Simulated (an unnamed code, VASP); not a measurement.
**YTl3Pb in VASP and in the unnamed code**

INCAR

```
PREC = Accurate ; ENCUT = 600
EDIFF = 1E-6 ; ISMEAR = 0
SIGMA = 0.1 ; LREAL = F
LASPH = T ; NELM = 100
ALGO = Fast ; ISIF = 3
LWAVE = F ; LCHARG = F
GGA = PE ; IBRION = 2
NSW = 100 ; EDIFFG = -0.01
```

File KPOINTS:

```
Automatic mesh
0
Gamma
  6 6 6
```

File POSCAR:

```
YTl3Pb
1.0
    5.8560381889      0.0000000000      0.0000000000
    0.0000000000      5.8560381889      0.0000000000
    0.0000000000      0.0000000000      5.8560381889
Y Tl Pb
1 3 1
Direct
    0.0000000000      0.0000000000      0.0000000000
    0.0000000000      0.5000000000      0.5000000000
    0.5000000000      0.0000000000      0.5000000000
    0.5000000000      0.5000000000      0.0000000000
    0.5000000000      0.5000000000      0.5000000000
```

Input for the unnamed code:

```yaml
crystal:
  lattice:
    - [5.8560381889, 0.0, 0.0]
    - [0.0, 5.8560381889, 0.0]
    - [0.0, 0.0, 5.8560381889]
  atoms:
    - { symbol: "Y", position: [0.0, 0.0, 0.0] }
    - { symbol: Tl, position: [0.0, 0.5, 0.5] }
    - { symbol: Tl, position: [0.5, 0.0, 0.5] }
    - { symbol: Tl, position: [0.5, 0.5, 0.0] }
    - { symbol: Pb, position: [0.5, 0.5, 0.5] }
basis:
  ecutwfc: 420
kpoints:
  mp_grid: { grid: [6, 6, 6] }
hamiltonian:
  xc: pbe
scf:
  occupations: { method: gaussian, width: 0.1 }
output:
  forces: true
  stress: true
  eigenvalues: true
relax:
  adjacent_minimum: "off"
  f_tol: 0.01
  max_steps: 80
  cell: { stress_tol: 0.05 }
```

Alike in both runs: task relaxation of cell and atoms; functional PBE; k mesh 6 × 6 × 6; occupations gaussian, width 0.1 eV; no spin polarisation.

```csv
,VASP,unnamed code
version,VASP 6.6.1,unnamed code
potentials or method,"VASP PAW PBE potentials, release 64 (Y_sv, Tl_d, Pb_d)","scalar-relativistic, plane waves, PAW"
plane-wave cutoff (eV),600,420
valence electrons in the cell,64,64
```

```tsv
	VASP	unnamed code	unnamed code less VASP
gap on the k mesh at the Fermi level, each at its own relaxed structure (eV)	none	none	-
relaxed volume (Å³/atom)	39.31	39.27	-0.035
relaxed length of the cell vector where the two differ most in proportion (Å)	5.814	5.812	-0.0017
```

A gap of «none» marks a metal or a gap that the smearing closes.

Neither program's run includes spin-orbit coupling.

Time and hardware:

|  | VASP | unnamed code |
| --- | --- | --- |
| wall time | not given | 28 s |
| run on | 1 core | 1 thread |
| processor | virtual AMD Turin | Arm Neoverse V2 |
| launch command | `mpirun -np 1 vasp_std > vasp.out` | `dft run input.yaml --threads 1 --pin off --max-ram 2560MiB --backend cpu --events-out ev --progress --plain --runs-dir out` |

Each time is that of a single run on a shared host, so it is rough. The unnamed code's time covers its whole relaxation, of 4 steps. The unnamed code was a development build. These times show the scale of the cost.
